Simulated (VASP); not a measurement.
BaO: single point with PBE

Crystal: BaO.

```xyz
2
Lattice="0.0000 2.5484 2.5484 2.5484 0.0000 2.5484 2.5484 2.5484 0.0000" Properties=species:S:1:pos:R:3 pbc="T T T"
Ba    0.0000    0.0000    0.0000
O     2.5484    2.5484    2.5484
```

* Program: VASP 6.6.1
* Task: single point
* Functional: PBE
* Potentials or basis: VASP PAW PBE potentials, release 64 (Ba_sv, O)
* Cutoff: 600 eV
* k mesh: 4 × 4 × 4
* Occupations: gaussian, width 0.01 eV
* Spin: no spin polarisation
* Dipole correction: no
* Further INCAR settings: ALGO = Normal; EDIFF = 1e-06; NBANDS = 15

The pressure is 39.0 GPa and the band gap on the k mesh is 0.70 eV, direct.

Levels at points of the mesh, in eV from the valence-band top:
| k point | band 4 | band 5 | band 6 | band 7 | band 8 | band 9 | band 10 | band 11 | band 12 | band 13 |
| --- | --- | --- | --- | --- | --- | --- | --- | --- | --- | --- |
| (0.00, 0.00, 0.00) | -10.26 | -10.26 | -1.21 | -1.21 | -1.21 | 4.18 | 4.18 | 4.18 | 4.64 | 7.16 |
| (0.50, 0.00, 0.00) | -10.42 | -10.42 | -3.25 | -2.99 | -2.99 | 4.93 | 7.67 | 7.67 | 9.37 | 12.33 |
| (0.50, 0.50, 0.00) | -11.44 | -11.44 | -0.62 | -0.62 | 0.00 | 0.70 | 6.92 | 9.83 | 10.92 | 11.13 |

Wall time 21 s on 1 thread of AMD EPYC 7R13 (shared host), peak memory 0.14 GiB.

Caveat: the k points lie up to 0.53 Å⁻¹ apart; spin-orbit coupling is left out, which moves the levels of the heavy elements. A k mesh can miss the band edges.
